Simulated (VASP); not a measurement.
Set up this calculation in VASP 6.6.1, as the native input.

| Item | Value |
| --- | --- |
| Task | single point |
| Functional | PBE |
| Potentials or basis | VASP PAW PBE potentials, release 64 (Sc_sv, Ti_sv, N) |
| Cutoff | 600 eV |
| k mesh | 16 × 16 × 10 |
| Occupations | fermi-dirac, width 0.15 eV |
| Spin | no spin polarisation |
| Dipole correction | no |
| Further INCAR settings | ALGO = Normal; EDIFF = 1e-06; NBANDS = 24 |

The structure of ScTiN2 lies in POSCAR:

```
ScTiN2
1.0
    3.0954173018      0.0000000000      0.0000000000
    0.0000000000      3.0954173018      0.0000000000
    0.0000000000      0.0000000000      4.3597078686
Sc Ti N
1 1 2
Direct
    0.5000000000      0.5000000000      0.5000000000
    0.0000000000      0.0000000000      0.0000000000
    0.0000000000      0.0000000000      0.5000000000
    0.5000000000      0.5000000000      0.0000000000
```

The input as run:

INCAR

```
PREC = Accurate
ENCUT = 600
EDIFF = 1E-6
ISMEAR = -1
SIGMA = 0.15
LREAL = False
LASPH = True
NELM = 120
ALGO = Normal
ISIF = 2
LWAVE = False
LCHARG = False
GGA = PE
NBANDS = 24
GGA_COMPAT = False
```

KPOINTS

```
regular mesh
0
Gamma
  16 16 10
```

Potentials or basis: VASP PAW PBE potentials, release 64 (Sc_sv, Ti_sv, N).

Run with:

```bash
$ cat potpaw_PBE.64/Sc_sv/POTCAR potpaw_PBE.64/Ti_sv/POTCAR potpaw_PBE.64/N/POTCAR > POTCAR
$ mpirun -np 1 vasp_std > vasp.out
```

It gave:

| Quantity | Value |
| --- | --- |
| Pressure | 0.8 GPa |
| Band gap on the k mesh | zero (an odd number of electrons rules out a gap without spin polarisation) |

Caveat: an odd number of electrons without spin polarisation forces a metal; a magnetic or distorted state may lie lower.

Run time: 7.7 min on 1 thread of Oxide Virtual Turin-like Processor, on a shared host, peak memory 0.41 GiB.
